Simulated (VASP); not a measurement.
# BeAl15HN16 (a cell with a defect) in VASP: single point with PBE

Aim: the single point of BeAl15HN16 (a cell with a defect) with PBE.

Program: VASP 6.6.1. These are calculated values, not measurements. Logs are shortened: lines on timing, memory, paths and dates and some standing lists are left out, and cuts for length are marked.

## 1. The cell of the first run

The cell holds a defect, 33 atoms: a = 6.260 Å, b = 6.260 Å, c = 10.035 Å, α = 90.00°, β = 90.00°, γ = 120.00°.

## 2. Single point, PBE, collinear spin

The input, INCAR:

```
SYSTEM = BeAl15HN16
PREC     = Accurate       ! precision mode
ENCUT    = 520            ! plane-wave cutoff, eV
EDIFF    = 1E-6           ! SCF threshold, eV
ISMEAR   = 0              ! smearing method
SIGMA    = 0.01           ! smearing width, eV
LREAL    = Auto         
LASPH    = .TRUE.         ! aspherical terms in the spheres
NELM     = 150            ! most SCF steps
ALGO     = Normal         ! electronic algorithm
ISIF     = 2              ! what is computed and relaxed
LWAVE    = .FALSE.        ! write WAVECAR
LCHARG   = .TRUE.         ! write CHGCAR
ISPIN    = 2              ! spin polarisation
MAGMOM   = 0 0 0 0 0 0 0 0 0 0 0 0 0 0 0 0.02 0.07 0 0 0.01 0.1 0.04 0 0 0.1 0.04 0 0 0 0.03 0.01 0 0.44 ! initial moments
LORBIT   = 11             ! projections on sites
NUPDOWN  = 1.0            ! fixed moment
GGA      = PE             ! functional
LELF     = .TRUE.         ! ELF
LVHAR    = .TRUE.       
NBANDS   = 90             ! bands
NELECT   = 129.0
```

The input, KPOINTS:

```
Automatic mesh
0
Gamma
  1 1 1
  0.25 0.25 0.25
```

The input, POSCAR:

```
BeAl15HN16
1.0
    6.2595139102      0.0000000601      0.0000000000
   -3.1297570100      5.4208980298      0.0000000000
    0.0000000000      0.0000000000     10.0348065900
Al Be N H
15 1 16 1
Direct
    0.3325390676      0.1683729846      0.2569657944
    0.3299243013      0.1710459785      0.7470723124
    0.1650445732      0.3358993095      1.0018462426
    0.3319093499      0.6692963003      0.2567052267
    0.1655558387      0.8362892221      0.5010642040
    0.3295589138      0.6641853213      0.7468855355
    0.1657412414      0.8364070713      1.0000030898
    0.8316912387      0.1691156652      0.2567415083
    0.6645900594      0.3353729230      0.5010549319
    0.8367192111      0.1713449228      0.7468551005
    0.6645469593      0.3351819804      0.9999756037
    0.8318185308      0.6691751152      0.2509152388
    0.6644219617      0.8365424574      0.5011473567
    0.8318810707      0.6689900740      0.7502230302
    0.6646511043      0.8362877667      1.0001039250
    0.1668685813      0.3339623874      0.5075366305
    0.3240051496      0.1767852403      0.4469145744
    0.1666544748      0.3342848172      0.1908621632
    0.3303002647      0.1706161568      0.9391253071
    0.1666553887      0.3342277644      0.6865832358
    0.3226125144      0.6564903744      0.4468899391
    0.1632507973      0.8327721049      0.1888583566
    0.3301873193      0.6698344301      0.9391055267
    0.1656684599      0.8340488583      0.6916300351
    0.8445044811      0.1784194768      0.4469421353
    0.6680317207      0.3376405804      0.1888547865
    0.8310517349      0.1706402881      0.9390869830
    0.6668550589      0.3351878083      0.6916136339
    0.8302183515      0.6706782934      0.4405740723
    0.6677902623      0.8333100859      0.1891241914
    0.8304934088      0.6703380396      0.9398988424
    0.6666990001      0.8341204220      0.6915806783
    0.5013453543     -0.0001728643      0.3452565642
```

Potentials or basis: VASP PAW PBE potentials, release 64 (Al, Be, N, H).

Launch:

```bash
$ cat potpaw_PBE.64/Al/POTCAR potpaw_PBE.64/Be/POTCAR potpaw_PBE.64/N/POTCAR potpaw_PBE.64/H/POTCAR > POTCAR
$ mpirun -np 1 vasp_std > vasp.out
```

OUTCAR:

```text
SYSTEM = BeAl15HN16
   PREC = Accurate
   ENCUT = 520
   EDIFF = 1E-6
   ISMEAR = 0
   LREAL = Auto
   LASPH = .TRUE.
   NELM = 150
   ISIF = 2
   ISPIN = 2
   LORBIT = 11
   NUPDOWN = 1.0
   GGA = PE
   NELECT = 129.0

 ion  position               nearest neighbor table
   1  0.333  0.168  0.257-  17 1.91  18 1.92  26 1.94  22 1.94  33 2.03   9 3.04   5 3.04   4 3.12
                             8 3.12  12 3.13  12 3.13   8 3.14   4 3.14   3 3.14   7 3.14  11 3.14
   2  0.330  0.171  0.747-  20 1.87  28 1.91  24 1.91  19 1.93   9 3.06   5 3.06   6 3.09  10 3.09
                             3 3.12  11 3.12   7 3.12  14 3.13  14 3.13  10 3.17   6 3.17
   3  0.165  0.336  0.002-  18 1.90  19 1.90  23 1.92  27 1.92   6 3.12  10 3.12   2 3.12   7 3.13
                            11 3.13  15 3.13  15 3.13  11 3.13   7 3.13   4 3.13   8 3.13   1 3.14
   4  0.332  0.669  0.257-  21 1.91  22 1.92  18 1.93  30 1.94  33 2.00  13 3.04   5 3.05   1 3.12
                             8 3.13  12 3.13  12 3.13   8 3.13   3 3.13   1 3.14  15 3.14   7 3.15
   5  0.166  0.836  0.501-  21 1.91  24 1.91  29 1.92  17 1.93   1 3.04   4 3.05   2 3.06   6 3.07
                            14 3.09  12 3.09  13 3.12   9 3.12   9 3.14  13 3.14
   6  0.330  0.664  0.747-  20 1.89  24 1.89  32 1.91  23 1.93  13 3.06   5 3.07  10 3.08   2 3.09
                             3 3.12  15 3.12   7 3.13  14 3.13  14 3.13   2 3.17  10 3.17
   7  0.166  0.836  0.000-  22 1.90  23 1.90  19 1.91  31 1.91  14 3.09  12 3.10   2 3.12  11 3.12
                            15 3.12   6 3.13   3 3.13   3 3.13  15 3.14  11 3.14   1 3.14   4 3.15
   8  0.832  0.169  0.257-  25 1.91  26 1.93  18 1.93  30 1.94  33 2.00  13 3.04   9 3.05   1 3.12
                             4 3.13  12 3.13  12 3.13   4 3.13   3 3.13   1 3.14  15 3.14  11 3.15
   9  0.665  0.335  0.501-  25 1.91  28 1.91  29 1.92  17 1.93   1 3.04   8 3.05   2 3.06  10 3.07
[... 15 lines left out ...]
  18  0.167  0.334  0.191-   3 1.90   1 1.92   8 1.93   4 1.93
  19  0.330  0.171  0.939-   3 1.90   7 1.91  11 1.91   2 1.93
  20  0.167  0.334  0.687-  16 1.80   2 1.87  10 1.89   6 1.89
  21  0.323  0.656  0.447-  16 1.85   5 1.91   4 1.91  13 1.93
[... 9 lines left out ...]
  31  0.830  0.670  0.940-  15 1.90  14 1.90  11 1.91   7 1.91
  32  0.667  0.834  0.692-  14 1.88   6 1.91  10 1.91  13 1.91
  33  0.501  1.000  0.345-   8 2.00   4 2.00   1 2.03

  LATTYP: Found a hexagonal cell.
 ALAT       =     6.2595139102
 C/A-ratio  =     1.6031287308

  Lattice vectors:

 A1 = (   6.2595139102,   0.0000000601,   0.0000000000)
 A2 = (  -3.1297570100,   5.4208980298,   0.0000000000)
 A3 = (   0.0000000000,   0.0000000000,  10.0348065900)

Analysis of symmetry for initial positions (statically):
=====================================================================
 Subroutine PRICEL returns:
 Original cell was already a primitive cell.

 Routine SETGRP: Setting up the symmetry group for a
 hexagonal supercell.

 Subroutine GETGRP returns: Found  1 space group operations
 (whereof  1 operations were pure point group operations)
 out of a pool of 24 trial point group operations.

The static configuration has the point symmetry C_1 .

Analysis of symmetry for dynamics (positions and initial velocities):
=====================================================================
 Subroutine PRICEL returns:
 Original cell was already a primitive cell.

 Routine SETGRP: Setting up the symmetry group for a
 hexagonal supercell.

 Subroutine GETGRP returns: Found  1 space group operations
 (whereof  1 operations were pure point group operations)
 out of a pool of 24 trial point group operations.

The dynamic configuration has the point symmetry C_1 .

Analysis of structural, dynamic, and magnetic symmetry:
=====================================================================
 Subroutine PRICEL returns:
 Original cell was already a primitive cell.

 Routine SETGRP: Setting up the symmetry group for a
 hexagonal supercell.

 Subroutine GETGRP returns: Found  1 space group operations
 (whereof  1 operations were pure point group operations)
 out of a pool of 24 trial point group operations.

The overall configuration has the point symmetry C_1 .

 Subroutine INISYM returns: Found  1 space group operations
 (whereof  1 operations are pure point group operations),
 and found     1 'primitive' translations

----------------------------------------------------------------------------------------

                                     Primitive cell

  volume of cell :     340.5029

  direct lattice vectors                    reciprocal lattice vectors
     6.259513910  0.000000060  0.000000000     0.159756813  0.092235641  0.000000000
    -3.129757010  5.420898030  0.000000000    -0.000000002  0.184471279  0.000000000
     0.000000000  0.000000000 10.034806590     0.000000000  0.000000000  0.099653141

[... 122 lines left out ...]
   LSORBIT =      F    spin-orbit coupling
   LASPH  =      T    aspherical Exc in radial PAW
   ENCUT  =  520.0 eV  38.22 Ry    6.18 a.u.  11.64 11.64 18.66*2*pi/ulx,y,z
   NELM   =    150;   NELMIN=  2; NELMDL= -5     # of ELM steps
   EDIFF  = 0.1E-05   stopping-criterion for ELM
   LREAL  =      T    real-space projection
   EDIFFG = 0.1E-04   stopping-criterion for IOM
   NSW    =      0    number of steps for IOM
   IBRION =     -1    ionic relax: 0-MD 1-quasi-New 2-CG
   NFREE  =      0    steps in history (QN), initial steepest desc. (CG)
   ISIF   =      2    stress and relaxation
   ISYM   =      2    0-nonsym 1-usesym 2-fastsym
   POTIM  = 0.5000    time-step for ionic-motion
   TEBEG  =    0.0;   TEEND  =   0.0 temperature during run
   PSTRESS=    0.0 pullay stress
   NELECT =     129.0000    total number of electrons
   NUPDOWN=       1.0000    fix difference up-down
   EMIN   =  10.00;   EMAX   =-10.00  energy-range for DOS
   EFERMI =   0.00;   METHOD = LEGACY
   ISMEAR =     0;   SIGMA  =   0.01  broadening in eV -4-tet -1-fermi 0-gaus
   EFERMI_NEDOS =   21; number of points for ismear=-14 and -15
   IALGO  =     38    algorithm
   IMIX   =      4    mixing-type and parameters
     AMIX     =   0.40;   BMIX     =  1.00
     AMIX_MAG =   1.60;   BMIX_MAG =  1.00
  volume/ion in A,a.u.               =      10.32        69.63
  Fermi-wavevector in a.u.,A,eV,Ry     =   1.184580  2.238532 19.092105  1.403230
  Thomas-Fermi vector in A             =   2.320791
   LORBIT       =     11    0 simple, 1 ext, 2 COOP (PROOUT), +10 PAW based schemes
   GGA     = PE    functional components
   LHFCALC =     F    Hartree Fock is set to
   AEXX    =    0.0000 exact exchange contribution
   IVDW    =     0    specifies the selected vdW correction
   LEPSILON=     F    determine dielectric tensor
   LRPA    =     F    only Hartree local field effects (RPA)
 spin polarized calculation
 Gauss-broadening in eV      SIGMA  =   0.01
  energy-cutoff  :      520.00
  volume of cell :      340.50
 maximum number of plane-waves:      9148
 NGX is ok and might be reduce to    48

 number of electron     128.9999992 magnetization       0.9999972

 Free energy of the ion-electron system (eV)
  ---------------------------------------------------
  ext. energy  EPLUGINS =         0.00000000
  ---------------------------------------------------
  free energy    TOTEN  =      -233.00367112 eV

  energy without entropy =     -233.00367112  energy(sigma->0) =     -233.00367112

 E-fermi :   5.5697     XC(G=0): -10.8618

 val. band max:        6.8934955751   @ k =  -0.2500  -0.2500   0.2500
 cond. band min:       7.9629937706   @ k =   0.5000  -0.2500   0.2500
 fundamental gap:      1.0694981955
 Fermi energy:         7.0094719435

 spin component 1

 k-point     1 :       0.2500    0.2500    0.2500
  band No.  band energies     occupation
      1      -8.7941      1.00000
      2      -8.3526      1.00000
      3      -8.2053      1.00000
      4      -8.0968      1.00000
      5      -7.8379      1.00000
      6      -7.6868      1.00000
[... 463 lines left out ...]
     75      12.6191      0.00000
     76      12.9336      0.00000
 Fermi energy:         5.5697399591

 spin component 2

 k-point     1 :       0.2500    0.2500    0.2500
  band No.  band energies     occupation
      1      -8.7709      1.00000
      2      -8.3162      1.00000
      3      -8.1815      1.00000
      4      -8.0801      1.00000
      5      -7.8014      1.00000
      6      -7.6585      1.00000
[... 463 lines left out ...]
     75      12.6405      0.00000
     76      12.9615      0.00000
 [bands above 76 left out]

------------------------ aborting loop because EDIFF is reached ----------------------------------------

  FORCE on cell =-STRESS in cart. coord.  units (eV):
  Direction    XX          YY          ZZ          XY          YZ          ZX
  --------------------------------------------------------------------------------------
  -------------------------------------------------------------------------------------
  Total        2.2215621      0.3590614     12.9415843     -1.6153042     -0.0051126     -0.0221077
  in kB       10.4531740      1.6895009     60.8943742     -7.6005330     -0.0240564     -0.1040238
  external PRESSURE =      24.3456830 kB  Pullay stress =       0.0000000 kB

 VOLUME and BASIS-vectors are now :
 -----------------------------------------------------------------------------
  energy-cutoff  :      520.00
  volume of cell :      340.50
      direct lattice vectors                 reciprocal lattice vectors
     6.259513910  0.000000060  0.000000000     0.159756813  0.092235641  0.000000000
    -3.129757010  5.420898030  0.000000000    -0.000000002  0.184471279  0.000000000
     0.000000000  0.000000000 10.034806590     0.000000000  0.000000000  0.099653141

 POSITION                                       TOTAL-FORCE (eV/Angst)
 -----------------------------------------------------------------------------------
      1.55457      0.91273      2.57860         0.091008     -0.054789     -0.007829
      1.52983      0.92722      7.49673         0.123597     -0.075462      0.008873
     -0.01818      1.82088      0.01853        -0.115843      0.063733      0.005350
     -0.01714      3.62819      2.57599         0.095271     -0.054403      0.017761
     -1.58108      4.53344      5.02808        -0.115329      0.042453      0.016988
     -0.01586      3.60048      7.49485         0.112354     -0.071750     -0.001277
[... 25 lines left out ...]
      1.56262      4.52168      6.93988        -0.179894      0.108379     -0.007778
      0.00896      5.41996      3.46458        -0.031206      0.015842     -0.001094
 -----------------------------------------------------------------------------------
    total drift:                               -0.018925      0.002981      0.008791

  FREE ENERGIE OF THE ION-ELECTRON SYSTEM (eV)
  ---------------------------------------------------
  free  energy   TOTEN  =      -233.0036711229 eV

  energy  without entropy=     -233.0036711229  energy(sigma->0) =     -233.00367112

 total charge

# of ion       s       p       d       tot
------------------------------------------
    1        0.370   0.421   0.000   0.791
    2        0.377   0.434   0.000   0.811
    3        0.376   0.433   0.000   0.809
    4        0.369   0.422   0.000   0.791
    5        0.377   0.428   0.000   0.805
    6        0.377   0.433   0.000   0.810
[... 25 lines left out ...]
   32        1.230   2.621   0.000   3.851
   33        0.496   0.015   0.000   0.511
--------------------------------------------------
tot         26.214  48.727   0.000  74.942

 magnetization (x)

# of ion       s       p       d       tot
------------------------------------------
    1       -0.001  -0.001   0.000  -0.001
    2        0.000   0.000   0.000   0.000
    3       -0.000  -0.000   0.000  -0.000
    4       -0.001  -0.001   0.000  -0.002
    5        0.000   0.001   0.000   0.001
    6        0.000   0.000   0.000   0.000
[... 25 lines left out ...]
   32       -0.000  -0.000   0.000  -0.000
   33        0.243   0.002   0.000   0.245
--------------------------------------------------
tot          0.261   0.381   0.000   0.642
```

Wall time 8.2 min (1 thread of Intel Xeon Platinum 8488C (Sapphire Rapids), shared host); peak memory 0.72 GiB.

What came out:

```yaml
Free_energy: -233.0037 eV
Largest_force: 0.265 eV/Å
Net_moment: 1.00 μB per cell
Site_moments: Al -0.00, +0.00 (each value once); Be +0.04; N +0.07, +0.00, +0.01, +0.08, +0.03, -0.00, +0.04 (each value once); H +0.24 μB
Valence_electrons_inside_the_program's_atomic_spheres: Al 0.79, 0.81, 0.82, 0.80 (each value once); Be 1.03; N 3.79, 3.83, 3.84, 3.85 (each value once); H 0.51
```

Forces in eV/Å, atoms in the order of the input:
```
Al   0.091 -0.055 -0.008
Al   0.124 -0.075  0.009
Al  -0.116  0.064  0.005
Al   0.095 -0.054  0.018
Al  -0.115  0.042  0.017
Al   0.112 -0.072 -0.001
Al  -0.113  0.047  0.000
Al   0.092 -0.055  0.014
Al  -0.099  0.076  0.017
Al   0.120 -0.067  0.001
Al  -0.099  0.068  0.006
Al   0.126 -0.079  0.010
Al  -0.140  0.078 -0.021
Al   0.131 -0.076  0.007
Al  -0.121  0.066  0.003
Be  -0.127  0.077  0.005
N    0.116 -0.061 -0.012
N   -0.152  0.089 -0.009
N    0.169 -0.097 -0.003
N   -0.178  0.106  0.020
N    0.259 -0.024 -0.019
N   -0.142  0.092  0.023
N    0.181 -0.095 -0.005
N   -0.178  0.105  0.001
N    0.151 -0.217 -0.023
N   -0.141  0.085  0.023
N    0.173 -0.100 -0.005
N   -0.183  0.107  0.002
N    0.165 -0.093 -0.011
N   -0.152  0.083 -0.056
N    0.163 -0.088 -0.002
N   -0.180  0.108 -0.008
H   -0.031  0.016 -0.001
```

Caveat: the k points lie up to 0.58 Å⁻¹ apart; the cell carries a net charge on a neutralising background, which shifts energy and pressure; the cell is charged against a uniform background, so pressure and absolute levels hang on convention; the total moment is fixed, so each spin has its own Fermi level and the state may be an excited one.
